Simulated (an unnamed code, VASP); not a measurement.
**Two plane-wave programs on HC6**

Contents of INCAR:

```
SYSTEM = HC6
PREC = Accurate
ENCUT = 520
EDIFF = 1E-6
ISMEAR = 0
SIGMA = 0.1
LREAL = .FALSE.
LASPH = .TRUE.
NELM = 120
ALGO = Normal
ISIF = 2
LWAVE = .FALSE.
LCHARG = .FALSE.
LDIPOL = .TRUE.
IDIPOL = 3
DIPOL = 0.5 0.5 0.311
GGA = PE
NBANDS = 38
GGA_COMPAT = .FALSE.
NELMDL = -8
```

Contents of KPOINTS:

```
regular mesh
0
G
  6 3 1
  0 0 0
```

POSCAR

```
HC6
1.0
    4.9326910638      0.0000000000      0.0000000000
    0.0000000000      8.5222964205      0.0000000000
    0.0000000000      0.0000000000     22.9416055954
C H
12 2
Direct
    0.0000000000      0.0000000000      0.1743557130
    0.5000000000      0.0000000000      0.1743557130
    0.2500000000      0.0000000000      0.2053898368
    0.7500000000      0.0000000000      0.2053898368
    0.2500000000      0.0000000000      0.2674580844
    0.7500000000      0.0000000000      0.2674580844
    0.0000000000      0.0000000000      0.2977124344
    0.5000000000      0.0000000000      0.2977124344
    0.0000000000      0.0000000000      0.3626190265
    0.5000000000      0.0000000000      0.3626190265
    0.2500000000      0.0000000000      0.3897550046
    0.7500000000      0.0000000000      0.3897550046
   -0.0265399992      1.0000000000      0.4791123075
    0.2765399992      1.0000000000      0.4791123075
```

Input for the unnamed code:

```yaml
crystal:
  lattice:
    - [4.9326910638, 0.0, 0.0]
    - [0.0, 8.5222964205, 0.0]
    - [0.0, 0.0, 22.9416055954]
  atoms:
    - { symbol: C, position: [0.0, 0.0, 0.174355713] }
    - { symbol: C, position: [0.5, 0.0, 0.174355713] }
    - { symbol: C, position: [0.25, 0.0, 0.2053898368] }
    - { symbol: C, position: [0.75, 0.0, 0.2053898368] }
    - { symbol: C, position: [0.25, 0.0, 0.2674580844] }
    - { symbol: C, position: [0.75, 0.0, 0.2674580844] }
    - { symbol: C, position: [0.0, 0.0, 0.2977124344] }
    - { symbol: C, position: [0.5, 0.0, 0.2977124344] }
    - { symbol: C, position: [0.0, 0.0, 0.3626190265] }
    - { symbol: C, position: [0.5, 0.0, 0.3626190265] }
    - { symbol: C, position: [0.25, 0.0, 0.3897550046] }
    - { symbol: C, position: [0.75, 0.0, 0.3897550046] }
    - { symbol: H, position: [-0.0265399992, 1.0, 0.4791123075] }
    - { symbol: H, position: [0.2765399992, 1.0, 0.4791123075] }
basis:
  ecutwfc: "800 eV"
kpoints:
  mp_grid: { grid: [6, 3, 1] }
hamiltonian:
  xc: pbe
  pseudopotentials: { kind: paw, paw: { folder: soft_1 } }
scf:
  occupations: { method: gaussian, width: 0.1 }
output:
  forces: true
  eigenvalues: true
efield:
  axis: 3
  dipole_correction: true
  ramp_width: 0.04
```

Alike in both runs: task single point; functional PBE; k mesh 6 × 3 × 1; occupations gaussian, width 0.1 eV; no spin polarisation.

|  | VASP | unnamed code |
| --- | --- | --- |
| version | VASP 6.6.1 | unnamed code |
| potentials or method | VASP PAW PBE potentials, release 64 (C, H) | scalar-relativistic, plane waves, PAW |
| plane-wave cutoff (eV) | 520 | 800 |
| valence electrons in the cell | 50 | 50 |

|  | VASP | unnamed code | unnamed code less VASP |
| --- | --- | --- | --- |
| gap on the k mesh at the Fermi level (eV) | 0.04 | 0.04 | 0.000 |
| rms of the force components (eV/Å) | 1.030 | 1.032 | +0.0019 |

Atom by atom the forces differ by 0.014 eV/Å (rms over components).

Time and hardware:

|  | unnamed code | VASP |
| --- | --- | --- |
| wall time | 105 s | not given |
| run on | 1 thread | 1 core |
| processor | Arm Neoverse V2 | virtual AMD Turin |
| launch command | `dft run input.yaml --threads 1 --pin off --max-ram 3072MiB --backend cpu --events-out ev --progress --plain --runs-dir out` | `mpirun -np 1 vasp_std > vasp.out` |

Each run was timed once on a host shared with other jobs, which can slow it. A run may also have computed things that aren't shown. The unnamed code was a development build.
